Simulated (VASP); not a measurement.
# Mg2BeS3 (P-62m) in VASP: relaxation of cell and atoms with PBE

Aim: the relaxation of cell and atoms of Mg2BeS3 with PBE.

All numbers are computed with VASP 6.6.1; they aren't measurements. Logs are shortened: lines on timing, memory, paths and dates and some standing lists are left out, and cuts for length are marked.

**1. The cell of the first run**

It takes space group P-62m (No. 189, hexagonal). Conventional cell: a = 4.787 Å, b = 4.787 Å, c = 6.201 Å, α = 90.00°, β = 90.00°, γ = 120.00°. Within 3.6 Å of Mg (site symmetry -6) lie 3 Mg at 2.76 Å and 6 S at 3.45 Å. Within 2.4 Å of Be (site symmetry -62m) lie 3 S at 1.78 Å. Within 2.4 Å of S (site symmetry m2m) lie 1 Be at 1.78 Å.

The cell was generated, and may not be a known phase.

**2. Relaxation of cell and atoms, PBE**

File INCAR:

```
  ALGO = Normal
  EDIFF = 1E-7
  EDIFFG = -0.08
  ENCUT = 600
  GGA = PE
  GGA_COMPAT = F
  IBRION = 2
  ISIF = 3
  ISMEAR = 0
  LASPH = T
  LCHARG = F
  LREAL = F
  LWAVE = F
  NELM = 120
  NELMIN = 4
  NSW = 36
  PREC = Accurate
  SIGMA = 0.15
```

File KPOINTS:

```
k-points
0
Gamma
  3 3 2
```

File POSCAR:

```
Mg2BeS3
1.0
    4.7869075100      0.0000000000      0.0000000000
   -2.3934537600      4.1455835100      0.0000000000
    0.0000000000      0.0000000000      6.2014223300
Mg Be S
2 1 3
Direct
    0.3333333300      0.6666666700      0.0000000000
    0.6666666700      0.3333333300      0.0000000000
    0.0000000000      0.0000000000      0.5000000000
    0.6283312600      0.0000000000      0.5000000000
    0.0000000000      0.6283312600      0.5000000000
    0.3716687400      0.3716687400      0.5000000000
```

Potentials or basis: VASP PAW PBE potentials, release 64 (Mg, Be, S).

Run with:

```sh
$ cat potpaw_PBE.64/Mg/POTCAR potpaw_PBE.64/Be/POTCAR potpaw_PBE.64/S/POTCAR > POTCAR
$ mpirun -np 1 vasp_std > vasp.out
```

OUTCAR:

```text
EDIFF = 1E-7
   EDIFFG = -0.08
   ENCUT = 600
   GGA = PE
   IBRION = 2
   ISIF = 3
   ISMEAR = 0
   LASPH = T
   LREAL = F
   NELM = 120
   NELMIN = 4
   NSW = 36
   PREC = Accurate

 ion  position               nearest neighbor table
   1  0.333  0.667  0.000-   2 2.76   2 2.76   2 2.76
   2  0.667  0.333  0.000-   1 2.76   1 2.76   1 2.76
   3  0.000  0.000  0.500-   6 1.78   4 1.78   5 1.78
   4  0.628  0.000  0.500-   3 1.78   5 2.62   5 2.62   6 2.62   6 2.62
   5  0.000  0.628  0.500-   3 1.78   4 2.62   6 2.62   4 2.62   6 2.62
   6  0.372  0.372  0.500-   3 1.78   5 2.62   4 2.62   5 2.62   4 2.62

  LATTYP: Found a hexagonal cell.
 ALAT       =     4.7869075100
 C/A-ratio  =     1.2954965846

  Lattice vectors:

 A1 = (   4.7869075100,   0.0000000000,   0.0000000000)
 A2 = (  -2.3934537600,   4.1455835100,   0.0000000000)
 A3 = (   0.0000000000,   0.0000000000,   6.2014223300)

Analysis of symmetry for initial positions (statically):
=====================================================================
 Subroutine PRICEL returns:
 Original cell was already a primitive cell.

 Routine SETGRP: Setting up the symmetry group for a
 hexagonal supercell.

 Subroutine GETGRP returns: Found 12 space group operations
 (whereof 12 operations were pure point group operations)
 out of a pool of 24 trial point group operations.

The static configuration has the point symmetry D_3h.

Analysis of symmetry for dynamics (positions and initial velocities):
=====================================================================
 Subroutine PRICEL returns:
 Original cell was already a primitive cell.

 Routine SETGRP: Setting up the symmetry group for a
 hexagonal supercell.

 Subroutine GETGRP returns: Found 12 space group operations
 (whereof 12 operations were pure point group operations)
 out of a pool of 24 trial point group operations.

The dynamic configuration has the point symmetry D_3h.

 Subroutine INISYM returns: Found 12 space group operations
 (whereof 12 operations are pure point group operations),
 and found     1 'primitive' translations

----------------------------------------------------------------------------------------

                                     Primitive cell

  volume of cell :     123.0643

  direct lattice vectors                    reciprocal lattice vectors
     4.786907510  0.000000000  0.000000000     0.208903138  0.120610283  0.000000000
    -2.393453760  4.145583510  0.000000000     0.000000000  0.241220566  0.000000000
     0.000000000  0.000000000  6.201422330     0.000000000  0.000000000  0.161253330

  length of vectors
[... 93 lines left out ...]
  Fermi-wavevector in a.u.,A,eV,Ry     =   0.949368  1.794045 12.262925  0.901300
  Thomas-Fermi vector in A             =   2.077644
   LORBIT       =      0    0 simple, 1 ext, 2 COOP (PROOUT), +10 PAW based schemes
   GGA     = PE    functional components
   LHFCALC =     F    Hartree Fock is set to
   AEXX    =    0.0000 exact exchange contribution
   IVDW    =     0    specifies the selected vdW correction
   LEPSILON=     F    determine dielectric tensor
   LRPA    =     F    only Hartree local field effects (RPA)
 conjugate gradient relaxation of ions
 non-spin polarized calculation
 Gauss-broadening in eV      SIGMA  =   0.15
  energy-cutoff  :      600.00
  volume of cell :      123.06
 maximum number of plane-waves:      4177
 NGX is ok and might be reduce to    40

--------------------------------------- Ionic step        1  -------------------------------------------

 number of electron      24.0000002 magnetization

 Free energy of the ion-electron system (eV)
  ---------------------------------------------------
  ext. energy  EPLUGINS =         0.00000000
  ---------------------------------------------------
  free energy    TOTEN  =       -15.78915737 eV

  energy without entropy =      -15.68545598  energy(sigma->0) =      -15.73730667

------------------------ aborting loop because EDIFF is reached ----------------------------------------

  FORCE on cell =-STRESS in cart. coord.  units (eV):
  Direction    XX          YY          ZZ          XY          YZ          ZX
  --------------------------------------------------------------------------------------
  -------------------------------------------------------------------------------------
  Total       17.6076993     17.6076993     -5.0497806     -0.0000000      0.0000000     -0.0000000
  in kB      229.2351348    229.2351349    -65.7432366     -0.0000003      0.0000000     -0.0000000
  external PRESSURE =     130.9090111 kB  Pullay stress =       0.0000000 kB
[... 101 lines left out ...]
  FREE ENERGIE OF THE ION-ELECTRON SYSTEM (eV)
  ---------------------------------------------------
  free  energy   TOTEN  =       -17.8758515075 eV

  energy  without entropy=      -17.8187079714  energy(sigma->0) =      -17.84727974

 E-fermi :   4.7379     XC(G=0):  -9.3412

 val. band max:        4.1888215934   @ k =   0.0000   0.0000   0.5000
 cond. band min:       5.3084655888   @ k =   0.3333  -0.0000   0.5000
 fundamental gap:      1.1196439954
 Fermi energy:         4.7379370741

 k-point     1 :       0.0000    0.0000    0.0000
  band No.  band energies     occupation
      1      -9.2095      2.00000
      2      -7.6257      2.00000
      3      -7.6257      2.00000
      4      -0.6623      2.00000
      5      -0.4619      2.00000
      6      -0.2331      2.00000
[... 91 lines left out ...]
      3      -7.3793      2.00000
      4      -0.4471      2.00000
      5      -0.4471      2.00000
      6      -0.1441      2.00000
[... 8 lines left out ...]
     15       7.2461      0.00000
     16       9.7916      0.00000

[... ionic steps 4 to 11 ...]

--------------------------------------- Ionic step       12  -------------------------------------------

 number of electron      24.0000007 magnetization

------------------------ aborting loop because EDIFF is reached ----------------------------------------
[... 75 lines left out ...]
--------------------------------------- Ionic step       14  -------------------------------------------

 number of electron      24.0000006 magnetization

 Free energy of the ion-electron system (eV)
  ---------------------------------------------------
  ext. energy  EPLUGINS =         0.00000000
  ---------------------------------------------------
  free energy    TOTEN  =       -24.44216295 eV

  energy without entropy =      -24.44216295  energy(sigma->0) =      -24.44216295

 E-fermi :   4.0599     XC(G=0):  -8.9806

 val. band max:        3.3754829714   @ k =   0.0000   0.0000   0.5000
 cond. band min:       4.7554715380   @ k =   0.3333  -0.0000   0.5000
 fundamental gap:      1.3799885666
 Fermi energy:         4.0598545123

 k-point     1 :       0.0000    0.0000    0.0000
  band No.  band energies     occupation
      1      -9.5036      2.00000
      2      -8.1370      2.00000
      3      -8.1370      2.00000
      4      -1.1357      2.00000
      5      -0.6787      2.00000
      6      -0.5926      2.00000
[... 136 lines left out ...]
  FREE ENERGIE OF THE ION-ELECTRON SYSTEM (eV)
  ---------------------------------------------------
  free  energy   TOTEN  =       -24.4421629500 eV

  energy  without entropy=      -24.4421629500  energy(sigma->0) =      -24.44216295

 reached required accuracy - stopping structural energy minimisation
```

CONTCAR:

```text
Mg2BeS3
   1.00000000000000
     6.0463134212003942   -0.0000000017397653   -0.0000000000000000
    -3.0231567184223471    5.2362610243153735    0.0000000000000000
    -0.0000000000000000   -0.0000000000000000    3.6076437485934427
  Mg              Be              S
     2     1     3
Direct
     0.3333333300000021    0.6666666699999979    0.0000000000000000
     0.6666666699999979    0.3333333300000021    0.0000000000000000
     0.0000000000000000    0.0000000000000000    0.5000000000000000
     0.6640978528356339    0.0000000000010734    0.5000000000000000
     0.0000000000003929    0.6640978528342726    0.5000000000000000
     0.3359021471639733    0.3359021471646538    0.5000000000000000

  0.00000000E+00  0.00000000E+00  0.00000000E+00
  0.00000000E+00  0.00000000E+00  0.00000000E+00
  0.00000000E+00  0.00000000E+00  0.00000000E+00
  0.00000000E+00  0.00000000E+00  0.00000000E+00
  0.00000000E+00  0.00000000E+00  0.00000000E+00
  0.00000000E+00  0.00000000E+00  0.00000000E+00
```

Wall time 4.7 min (1 thread of AMD EPYC (Zen 3), shared host); peak memory 0.26 GiB.

What came out:

```
Free energy                           : -24.4422 eV
Relaxed volume                        : 19.04 Å³/atom
Relaxed cell                          : a = 6.046 Å, b = 6.046 Å, c = 3.608 Å, α = 90.00°, β = 90.00°, γ = 120.00°
Space group after relaxing (to 0.1 Å) : P-62m (No. 189)
Energy gained by relaxing             : 1442.2 meV/atom
Ionic steps                           : 14
Pressure after relaxing               : 0.0 GPa
Largest force after relaxing          : 0.046 eV/Å
Band gap on the k mesh                : 1.38 eV (least direct gap 1.82 eV)
```

Forces in eV/Å, atoms in the order of the input:
```
Mg   0.000  0.000  0.000
Mg   0.000  0.000  0.000
Be   0.000  0.000  0.000
S    0.046  0.000  0.000
S   -0.023  0.040  0.000
S   -0.023 -0.040  0.000
```

The path:
```
step  energy change (eV)  largest force (eV/Å)  pressure (GPa)  volume (Å³)
   1              0.0000                3.1111           13.09       123.06
   2             -1.9710                1.2903           -5.14       153.86
   3             -2.0867                0.8386           -2.46       145.84
   4             -2.6916                0.8561           -3.13       140.87
   5             -4.5411                1.0584           -3.31       129.70
   6             -8.0077                1.5980            8.00       102.18
   7             -8.2254                1.2588            6.44       104.15
   8             -8.2271                1.2097            6.26       104.44
   9             -8.4781                0.8748            2.98       108.59
  10             -8.6159                0.1528           -2.46       118.84
  11             -8.6345                0.3182           -1.38       116.28
  12             -8.6346                0.3381           -1.25       115.98
  13             -8.6493                0.1810           -0.60       115.00
  14             -8.6530                0.0459           -0.04       114.22
```

Final structure:
```cif
data_structure
_symmetry_space_group_name_H-M 'P 1'
_symmetry_Int_Tables_number 1
_cell_length_a 6.0463
_cell_length_b 6.0463
_cell_length_c 3.6076
_cell_angle_alpha 90.000
_cell_angle_beta 90.000
_cell_angle_gamma 120.000
_cell_volume 114.22
loop_
_atom_site_label
_atom_site_type_symbol
_atom_site_fract_x
_atom_site_fract_y
_atom_site_fract_z
_atom_site_occupancy
Mg1 Mg 0.33333 0.66667 0.00000 1
Mg2 Mg 0.66667 0.33333 0.00000 1
Be1 Be 0.00000 0.00000 0.50000 1
S1 S 0.66410 0.00000 0.50000 1
S2 S 0.00000 0.66410 0.50000 1
S3 S 0.33590 0.33590 0.50000 1
```

Levels at points of the mesh, in eV from the valence-band top:
| k point | band 10 | band 11 | band 12 | band 13 | band 14 | band 15 |
| --- | --- | --- | --- | --- | --- | --- |
| (0.00, 0.00, 0.00) | -0.40 | -0.37 | -0.37 | 1.95 | 5.89 | 5.90 |
| (0.00, 0.00, 0.50) | -3.07 | 0.00 | 0.00 | 1.97 | 2.53 | 3.00 |

Caveat: the k points lie up to 0.87 Å⁻¹ apart in the final cell, too coarse for converged energies, forces and pressures; a cell axis changed by over 15 % at a fixed basis, so the end point is rough; the relaxation stopped at a loose force limit of 0.08 eV/Å, so its end isn't a converged minimum. A k mesh can miss the band edges.
